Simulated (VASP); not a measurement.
Crystal: Ni.

```
Ni
1.0
     2.49176    0.00000    0.00000
    -1.24588    2.15792    0.00000
     0.00000    0.00000    4.06904
Ni
2
Direct
  0.33333 0.66667 0.25000
  0.66667 0.33333 0.75000
```

| Property | Result |
| --- | --- |
| Program | VASP 6.6.1 |
| Task | relaxation of cell and atoms |
| Functional | PBEsol |
| Potentials or basis | VASP PAW PBE potentials, release 64 (Ni) |
| Cutoff | 600 eV |
| k mesh | 14 × 14 × 8 |
| Occupations | fermi-dirac, width 0.1 eV |
| Spin | no spin polarisation |

At the start: pressure -10.4 GPa; volume 10.94 Å³/atom.

Q: Where does the relaxation end?

A: Over 12 steps the energy falls by 19.3 meV/atom and the volume is 10.38 Å³/atom (-5.1 %); space group P6_3/mmc (No. 194, to 0.05 Å).

The path:
```csv
step,energy change (eV),largest force (eV/Å),pressure (GPa),volume (Å³)
1,0.0000,0.0000,-10.40,21.88
2,0.0039,0.0000,13.59,19.71
3,-0.0383,0.0000,-0.07,20.77
4,-0.0383,0.0000,0.18,20.75
5,-0.0385,0.0000,0.23,20.75
6,-0.0385,0.0000,0.20,20.75
7,-0.0385,0.0000,0.20,20.75
8,-0.0385,0.0000,0.21,20.75
9,-0.0385,0.0000,0.15,20.75
10,-0.0385,0.0000,0.17,20.75
11,-0.0385,0.0000,-0.17,20.78
12,-0.0386,0.0000,-0.03,20.77
```

Final structure:
```
Ni
1.0
     2.44337    0.00000    0.00000
    -1.22168    2.11602    0.00000
     0.00000    0.00000    4.01648
Ni
2
Direct
  0.33333 0.66667 0.25000
  0.66667 0.33333 0.75000
```

Caveat: the PAW data sets were made with another functional, which shifts forces and pressure a little; the run has no spin polarisation.

Cost: the PBEsol cell relaxation behind this (2 atoms in its input) took 2.1 min of wall time on one MPI rank of Intel Xeon Platinum 8488C (Sapphire Rapids). Command: `mpirun -np 1 vasp_std > vasp.out`. The host was shared, so the time is rough.
